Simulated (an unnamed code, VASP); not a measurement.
## AlH7: VASP beside the unnamed code

```
CELL_PARAMETERS angstrom
4.69261 0.00000 0.00000
-2.34631 4.06392 0.00000
0.00000 0.00000 4.59683
ATOMIC_POSITIONS crystal
Al 0.33333 0.66667 0.48778
H 0.15168 0.84832 0.33594
H 0.15168 0.30336 0.33594
H 0.69664 0.84832 0.33594
H 0.59884 0.40116 0.26321
H 0.59884 0.19768 0.26321
H 0.80232 0.40116 0.26321
H 0.33333 0.66667 0.83781
```

Alike in both runs: functional PBE; k mesh 4 × 4 × 4; occupations gaussian, width 0.2 eV; no spin polarisation.

The unnamed code relaxed the structure, and its values are those at the end. VASP's run is a single point on that final structure, the one shown.

|  | VASP | unnamed code |
| --- | --- | --- |
| version | VASP 6.6.1 | unnamed code |
| potentials or method | VASP PAW PBE potentials, release 64 (Al, H) | scalar-relativistic, plane waves, PAW |
| plane-wave cutoff (eV) | 500 | 420 |
| valence electrons in the cell | 10 | 10 |

The unnamed code gave:

- gap on the k mesh at the Fermi level (eV): 3.02
- least direct gap on the mesh (eV): 3.19
- pressure (GPa): 0.5
- rms of the force components (eV/Å): 0.010

Question: Which values does VASP return?

Answer: gap on the k mesh at the Fermi level (eV): 3.02; least direct gap on the mesh (eV): 3.20; pressure (GPa): 0.3; rms of the force components (eV/Å): 0.012.

Time and hardware:

|  | VASP | unnamed code |
| --- | --- | --- |
| wall time | not given | 12 s |
| run on | 1 core | 1 thread |
| processor | Intel Xeon 8259CL | Arm Neoverse V2 |
| launch command | `mpirun -np 1 vasp_std > vasp.out` | `dft run input.yaml --threads 1 --pin off --max-ram 2560MiB --backend cpu --events-out ev --progress --plain --runs-dir out` |

Each time is that of a single run on a shared host, so it is rough. The unnamed code's time covers its whole relaxation, of 9 steps. The unnamed code was a development build. These times show the scale of the cost.
